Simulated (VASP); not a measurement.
Input of a VASP 6.6.1 run:

File INCAR:

```
ALGO = Normal
EDIFF = 1E-6
ENCUT = 520
GGA = PE
ISIF = 2
ISMEAR = 0
LASPH = True
LCHARG = False
LREAL = False
LWAVE = False
NBANDS = 18
NELM = 60
PREC = Accurate
SIGMA = 0.05
```

File KPOINTS:

```
k-points
0
Gamma
  8 8 8
```

Contents of POSCAR:

```
ScTe2
1.0
    0.0460389271      3.5615934678      3.5306624746
    3.5743403136      0.0025672543      3.5741341473
    3.5737898644      3.6045146912      0.0031177036
Sc Te
1 2
Direct
   -0.0007432639      0.0012344283      0.0040776565
    0.2532400419      0.2515507330      0.2391363151
    0.7475032220      0.7472148387      0.7567860285
```

Potentials or basis: VASP PAW PBE potentials, release 64 (Sc_sv, Te).

Launch:

```sh
$ cat potpaw_PBE.64/Sc_sv/POTCAR potpaw_PBE.64/Te/POTCAR > POTCAR
$ mpirun -np 1 vasp_std > vasp.out
```

Q: Estimate the largest force.

A: 0.236 eV/Å.

Q: Estimate the pressure.

A: 0.2 GPa.

Forces in eV/Å, atoms in the order of the input:
```
Sc  -0.067 -0.033 -0.018
Te   0.194  0.053 -0.123
Te  -0.126 -0.020  0.142
```

Caveat: the cell differs from its parent crystal (atoms moved at random and the cell strained at random).

Run time: the PBE single point behind this (3 atoms in its input) took 3.2 min (wall time) on one MPI rank of Intel Xeon 6975P-C (Granite Rapids). The host was shared, so the time is rough.
